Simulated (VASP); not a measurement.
# GaN in VASP: single point with PBE+D3(BJ)

Aim: the single point of GaN with PBE+D3(BJ).

All numbers are computed with VASP 6.6.1; they aren't measurements. Logs are shortened: lines on timing, memory, paths and dates and some standing lists are left out, and cuts for length are marked.

## 1. The cell of the first run

The cell holds a slab with vacuum, 2 atoms: a = 3.206 Å, b = 3.206 Å, c = 18.200 Å, α = 90.00°, β = 90.00°, γ = 120.00°.

## 2. Single point, PBE+D3(BJ)

The input, INCAR:

```
  PREC = Accurate
  ENCUT = 520
  EDIFF = 1E-6
  ISMEAR = 0
  SIGMA = 0.04
  LREAL = F
  LASPH = T
  NELM = 120
  ALGO = Normal
  ISIF = 2
  LWAVE = F
  LCHARG = F
  LDIPOL = T
  IDIPOL = 3
  DIPOL = 0.5 0.5 0.397
  GGA = PE
  IVDW = 12
  NBANDS = 16
  GGA_COMPAT = F
  NELMDL = -8
```

The input, KPOINTS:

```
Automatic mesh
0
Gamma
  12 12 1
```

The input, POSCAR:

```
GaN
1.0
    3.2056406790      0.0000000000      0.0000000000
   -1.6028203395      2.7761662634      0.0000000000
    0.0000000000      0.0000000000     18.2000000000
Ga N
1 1
Direct
    0.3333333333      0.6666666667      0.3975633330
    0.6666666667      0.3333333333      0.3969249280
```

Potentials or basis: VASP PAW PBE potentials, release 64 (Ga_d, N).

On the command line:

```
> cat potpaw_PBE.64/Ga_d/POTCAR potpaw_PBE.64/N/POTCAR > POTCAR
> mpirun -np 1 vasp_std > vasp.out
```

OUTCAR:

```text
PREC = Accurate
   ENCUT = 520
   EDIFF = 1E-6
   ISMEAR = 0
   LREAL = F
   LASPH = T
   NELM = 120
   ISIF = 2
   GGA = PE
   IVDW = 12
   NELMDL = -8
 IVDW          = 12

 ion  position               nearest neighbor table
   1  0.333  0.667  0.398-   2 1.85   2 1.85   2 1.85
   2  0.667  0.333  0.397-   1 1.85   1 1.85   1 1.85

  LATTYP: Found a hexagonal cell.
 ALAT       =     3.2056406790
 C/A-ratio  =     5.6774922153

  Lattice vectors:

 A1 = (   3.2056406790,   0.0000000000,   0.0000000000)
 A2 = (  -1.6028203395,   2.7761662634,   0.0000000000)
 A3 = (   0.0000000000,   0.0000000000,  18.2000000000)

Analysis of symmetry for initial positions (statically):
=====================================================================
 Subroutine PRICEL returns:
 Original cell was already a primitive cell.

 Routine SETGRP: Setting up the symmetry group for a
 hexagonal supercell.

 Subroutine GETGRP returns: Found  6 space group operations
 (whereof  6 operations were pure point group operations)
 out of a pool of 24 trial point group operations.

The static configuration has the point symmetry C_3v.

Analysis of symmetry for dynamics (positions and initial velocities):
=====================================================================
 Subroutine PRICEL returns:
 Original cell was already a primitive cell.

 Routine SETGRP: Setting up the symmetry group for a
 hexagonal supercell.

 Subroutine GETGRP returns: Found  6 space group operations
 (whereof  6 operations were pure point group operations)
 out of a pool of 24 trial point group operations.

The dynamic configuration has the point symmetry C_3v.

 Subroutine INISYM returns: Found  6 space group operations
 (whereof  6 operations are pure point group operations),
 and found     1 'primitive' translations

----------------------------------------------------------------------------------------

                                     Primitive cell

  volume of cell :     161.9689

  direct lattice vectors                    reciprocal lattice vectors
     3.205640679  0.000000000  0.000000000     0.311950122  0.180104487  0.000000000
    -1.602820340  2.776166263  0.000000000     0.000000000  0.360208973  0.000000000
     0.000000000  0.000000000 18.200000000     0.000000000  0.000000000  0.054945055

  length of vectors
     3.205640679  3.205640679 18.200000000     0.360208973  0.360208973  0.054945055

  position of ions in fractional coordinates (direct lattice)
     0.333333333  0.666666667  0.397563333
     0.666666667  0.333333333  0.396924928

  ion indices of the primitive-cell ions
   primitive index   ion index
                 1           1
                 2           2

----------------------------------------------------------------------------------------

 KPOINTS: Automatic mesh

Automatic generation of k-mesh.
 Grid dimensions read from file:
 generate k-points for:   12   12    1

 Generating k-lattice:

  Cartesian coordinates                     Fractional coordinates (reciprocal lattice)
     0.025995843  0.015008707  0.000000000     0.083333333  0.000000000  0.000000000
     0.000000000  0.030017414  0.000000000     0.000000000  0.083333333  0.000000000
     0.000000000  0.000000000  0.054945055     0.000000000  0.000000000  1.000000000

  Length of vectors
     0.030017414  0.030017414  0.054945055

  Shift w.r.t. Gamma in fractional coordinates (k-lattice)
     0.000000000  0.000000000  0.000000000

 Subroutine IBZKPT returns following result:
 ===========================================

 Found     19 irreducible k-points:

 Following reciprocal coordinates:
            Coordinates               Weight
  0.000000  0.000000  0.000000      1.000000
  0.083333  0.000000  0.000000      6.000000
  0.166667  0.000000  0.000000      6.000000
  0.250000  0.000000  0.000000      6.000000
  0.333333  0.000000  0.000000      6.000000
  0.416667  0.000000  0.000000      6.000000
[... 11 lines left out ...]
  0.333333  0.250000  0.000000     12.000000
  0.333333  0.333333  0.000000      2.000000
   k-points           NKPTS =     19   k-points in BZ     NKDIM =     19   number of bands    NBANDS=     16
   number of dos      NEDOS =    301   number of ions     NIONS =      2
   total plane-waves  NPLWV =  80640
   dimension x,y,z NGX =    24 NGY =   24 NGZ =  140
   dimension x,y,z NGXF=    48 NGYF=   48 NGZF=  280
   ions per type =               1   1
   NGX,Y,Z   is equivalent  to a cutoff of  12.45, 12.45, 12.79 a.u.
   NGXF,Y,Z  is equivalent  to a cutoff of  24.89, 24.89, 25.58 a.u.
 SYSTEM =  unknown system
   PREC   = accura    normal or accurate (medium, high low for compatibility)
   ISTART =      0    job   : 0-new  1-cont  2-samecut
   ICHARG =      2    charge: 1-file 2-atom 10-const
   ISPIN  =      1    spin polarized calculation?
   LNONCOLLINEAR =      F non collinear calculations
   LSORBIT =      F    spin-orbit coupling
   LASPH  =      T    aspherical Exc in radial PAW
   ENCUT  =  520.0 eV  38.22 Ry    6.18 a.u.   5.96  5.96 33.84*2*pi/ulx,y,z
   NELM   =    120;   NELMIN=  2; NELMDL= -8     # of ELM steps
   EDIFF  = 0.1E-05   stopping-criterion for ELM
   LREAL  =      F    real-space projection
   EDIFFG = 0.1E-04   stopping-criterion for IOM
   NSW    =      0    number of steps for IOM
   IBRION =     -1    ionic relax: 0-MD 1-quasi-New 2-CG
   NFREE  =      0    steps in history (QN), initial steepest desc. (CG)
   ISIF   =      2    stress and relaxation
   ISYM   =      2    0-nonsym 1-usesym 2-fastsym
   POTIM  = 0.5000    time-step for ionic-motion
   TEBEG  =    0.0;   TEEND  =   0.0 temperature during run
   PSTRESS=    0.0 pullay stress
   NELECT =      18.0000    total number of electrons
   NUPDOWN=      -1.0000    fix difference up-down
   EMIN   =  10.00;   EMAX   =-10.00  energy-range for DOS
   EFERMI =   0.00;   METHOD = LEGACY
   ISMEAR =     0;   SIGMA  =   0.04  broadening in eV -4-tet -1-fermi 0-gaus
   EFERMI_NEDOS =   21; number of points for ismear=-14 and -15
   IALGO  =     38    algorithm
   IMIX   =      4    mixing-type and parameters
     AMIX     =   0.40;   BMIX     =  1.00
     AMIX_MAG =   1.60;   BMIX_MAG =  1.00
  volume/ion in A,a.u.               =      80.98       546.51
  Fermi-wavevector in a.u.,A,eV,Ry     =   0.787085  1.487375  8.428852  0.619503
  Thomas-Fermi vector in A             =   1.891755
   LORBIT       =      0    0 simple, 1 ext, 2 COOP (PROOUT), +10 PAW based schemes
   GGA     = PE    functional components
   LHFCALC =     F    Hartree Fock is set to
   AEXX    =    0.0000 exact exchange contribution
   IVDW    =    12    specifies the selected vdW correction
   LEPSILON=     F    determine dielectric tensor
   LRPA    =     F    only Hartree local field effects (RPA)
 non-spin polarized calculation
 Gauss-broadening in eV      SIGMA  =   0.04
  energy-cutoff  :      520.00
  volume of cell :      161.97
 maximum number of plane-waves:      4416
 NGX is ok and might be reduce to    24
   NGX = 11   NGY = 11   NGZ = 67

 number of electron      17.9999996 magnetization

 dipolmoment           0.000000      0.000000     -0.003401 electrons x Angstroem

 Free energy of the ion-electron system (eV)
  ---------------------------------------------------
  ext. energy  EPLUGINS =         0.00000000
  ---------------------------------------------------
  free energy    TOTEN  =       -11.45428883 eV

  energy without entropy =      -11.45428883  energy(sigma->0) =      -11.45428883

 E-fermi :  -3.6684     XC(G=0):  -2.4069

 val. band max:       -3.8505986113   @ k =   0.3333   0.3333   0.0000
 cond. band min:      -1.6591063020   @ k =   0.0000   0.0000   0.0000
 fundamental gap:      2.1914923093
 Fermi energy:        -3.6684085881

 k-point     1 :       0.0000    0.0000    0.0000
  band No.  band energies     occupation
      1     -19.1364      2.00000
      2     -17.2061      2.00000
      3     -17.2061      2.00000
      4     -16.9617      2.00000
      5     -16.9617      2.00000
      6     -16.2939      2.00000
[... 8 lines left out ...]
     15       3.9251      0.00000
     16       4.3423      0.00000

 k-point     2 :       0.0833    0.0000    0.0000
  band No.  band energies     occupation
      1     -19.0832      2.00000
      2     -17.2099      2.00000
      3     -17.1864      2.00000
      4     -16.9703      2.00000
      5     -16.9630      2.00000
      6     -16.2564      2.00000
[... 8 lines left out ...]
     15       4.0787      0.00000
     16       4.3861      0.00000

 k-point     3 :       0.1667    0.0000    0.0000
  band No.  band energies     occupation
      1     -18.9419      2.00000
      2     -17.2138      2.00000
      3     -17.1317      2.00000
      4     -16.9935      2.00000
      5     -16.9664      2.00000
      6     -16.1386      2.00000
[... 8 lines left out ...]
     15       4.4949      0.00000
     16       4.5257      0.00000

 k-point     4 :       0.2500    0.0000    0.0000
  band No.  band energies     occupation
      1     -18.7641      2.00000
      2     -17.2027      2.00000
      3     -17.0549      2.00000
      4     -17.0245      2.00000
      5     -16.9710      2.00000
      6     -15.9252      2.00000
[... 8 lines left out ...]
     15       4.8165      0.00000
     16       4.8413      0.00000
[... 229 lines left out ...]
 k-point    17 :       0.2500    0.2500    0.0000
  band No.  band energies     occupation
      1     -18.4670      2.00000
      2     -17.1891      2.00000
      3     -17.0652      2.00000
      4     -16.9993      2.00000
      5     -16.9142      2.00000
      6     -15.1016      2.00000
[... 8 lines left out ...]
     15       5.9649      0.00000
     16       6.1180      0.00000

 k-point    18 :       0.3333    0.2500    0.0000
  band No.  band energies     occupation
      1     -18.4217      2.00000
      2     -17.1809      2.00000
      3     -17.0690      2.00000
      4     -17.0078      2.00000
      5     -16.9016      2.00000
      6     -14.8520      2.00000
[... 8 lines left out ...]
     15       6.6389      0.00000
     16       6.8404      0.00000

 k-point    19 :       0.3333    0.3333    0.0000
  band No.  band energies     occupation
      1     -18.4022      2.00000
      2     -17.1839      2.00000
      3     -17.0665      2.00000
      4     -17.0148      2.00000
      5     -16.9009      2.00000
      6     -14.7493      2.00000
[... 8 lines left out ...]
     15       7.3028      0.00000
     16       7.6499      0.00000

------------------------ aborting loop because EDIFF is reached ----------------------------------------

 vacuum level on the upper side and lower side of the slab       (xc-potential included)        -0.171        -0.109

 Edisp (eV)   -0.17740

 E8    (eV) :    -0.0753

  FORCE on cell =-STRESS in cart. coord.  units (eV):
  Direction    XX          YY          ZZ          XY          YZ          ZX
  --------------------------------------------------------------------------------------
  -------------------------------------------------------------------------------------
  Total      -0.02651    -0.02651    -0.01513     0.00000     0.00000     0.00000
  in kB      -0.26220    -0.26220    -0.14964     0.00000     0.00000     0.00000
  external pressure =       -0.22 kB  Pullay stress =        0.00 kB

 VOLUME and BASIS-vectors are now :
 -----------------------------------------------------------------------------
  energy-cutoff  :      520.00
  volume of cell :      161.97
      direct lattice vectors                 reciprocal lattice vectors
     3.205640679  0.000000000  0.000000000     0.311950122  0.180104487  0.000000000
    -1.602820340  2.776166263  0.000000000     0.000000000  0.360208973  0.000000000
     0.000000000  0.000000000 18.200000000     0.000000000  0.000000000  0.054945055

 POSITION                                       TOTAL-FORCE (eV/Angst)
 -----------------------------------------------------------------------------------
     -0.00000      1.85078      7.23565         0.000000      0.000000     -0.039785
      1.60282      0.92539      7.22403        -0.000000     -0.000000      0.039785
 -----------------------------------------------------------------------------------
    total drift:                                0.000006     -0.000004      0.001740

  FREE ENERGIE OF THE ION-ELECTRON SYSTEM (eV)
  ---------------------------------------------------
  free  energy   TOTEN  =       -11.6316880228 eV

  energy  without entropy=      -11.6316880228  energy(sigma->0) =      -11.63168802

 vacuum level on the upper side and lower side of the slab         1.314         1.377
```

Wall time 35 s (1 thread of Intel Xeon 8481C, shared host); peak memory 0.28 GiB.

What came out:

| Item | Value |
| --- | --- |
| Free energy | -11.6317 eV |
| Largest force | 0.040 eV/Å |
| Band gap on the k mesh | 2.19 eV (least direct gap 2.49 eV) |
| Dispersion energy per atom | -0.089 eV |

Forces in eV/Å, atoms in the order of the input:
```
Ga   0.000  0.000 -0.040
N    0.000  0.000  0.040
```
